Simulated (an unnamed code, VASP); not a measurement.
## One calculation of Zn, two programs

Contents of INCAR:

```
SYSTEM = Zn
PREC = Accurate ; ENCUT = 520
EDIFF = 1E-6 ; ISMEAR = -1
SIGMA = 0.05 ; LREAL = .False.
LASPH = .True. ; NELM = 80
ALGO = Normal ; ISIF = 2
LWAVE = .False. ; LCHARG = .False.
GGA = PE ; NBANDS = 19
```

The input KPOINTS:

```
Automatic mesh
0
Gamma
  13 13 6
  0 0 0
```

Contents of POSCAR:

```
Zn
1.0
    2.6700000000      0.0000000000      0.0000000000
   -1.3350000000      2.3122878281      0.0000000000
    0.0000000000      0.0000000000      4.9660000000
Zn
2
Direct
    0.1933333333      0.5966666667      0.1450000000
    0.8066666667      0.4033333333      0.8550000000
```

Input for the unnamed code:

```yaml
crystal:
  lattice:
    - [2.67, 0.0, 0.0]
    - [-1.335, 2.3122878281, 0.0]
    - [0.0, 0.0, 4.966]
  atoms:
    - { symbol: Zn, position: [0.1933333333, 0.5966666667, 0.145] }
    - { symbol: Zn, position: [0.8066666667, 0.4033333333, 0.855] }
kpoints:
  mp_grid: { grid: [13, 13, 6] }
scf:
  occupations: { method: fermi_dirac, width: 0.05 }
hamiltonian:
  xc: pbe
  pseudopotentials: { kind: nc }
output:
  forces: true
  stress: true
  eigenvalues: true
  populations: true
```

Change from the starting cell: shortest bond scaled by 0.58, norm-conserving files.

Alike in both runs: task single point; functional PBE; k mesh 13 × 13 × 6; occupations fermi-dirac, width 0.05 eV; no spin polarisation.

|  | VASP | unnamed code |
| --- | --- | --- |
| version | VASP 6.6.1 | unnamed code |
| potentials or method | VASP PAW PBE potentials, release 64 (Zn) | scalar-relativistic |
| plane-wave cutoff (eV) | 520 | 1143 |
| valence electrons in the cell | 24 | 40 |

```tsv
	VASP	unnamed code	unnamed code less VASP
pressure (GPa)	73.5	72.4	-1.15
traceless stress, the component that is largest in VASP (GPa)	64.85	64.25	-0.602
rms of the force components (eV/Å)	12.233	12.123	-0.1096
```

Atom by atom the forces differ by 0.110 eV/Å (rms over components). Both programs put the cell under a high pressure, so it lies far from rest at this level. The functional is the same, so the differences come from potentials, cutoffs and numerics. VASP's potentials hold 24 valence electrons a cell and the unnamed code's 40, so a difference there can come from the potentials and not from the codes.

Noted on VASP's run: the cell as given lies far from equilibrium.

Run times:

- unnamed code: 21 s of wall time on 1 thread of an Intel Xeon 6975P-C (Granite Rapids), started by `dft run input.yaml --threads 1 --pin off --max-ram 2048MiB --backend cpu --events-out ev --progress --plain --runs-dir out`.

Each run was timed once on a host shared with other jobs, which can slow it. A run may also have computed things that aren't shown. The unnamed code was a development build. These times show the scale of the cost.
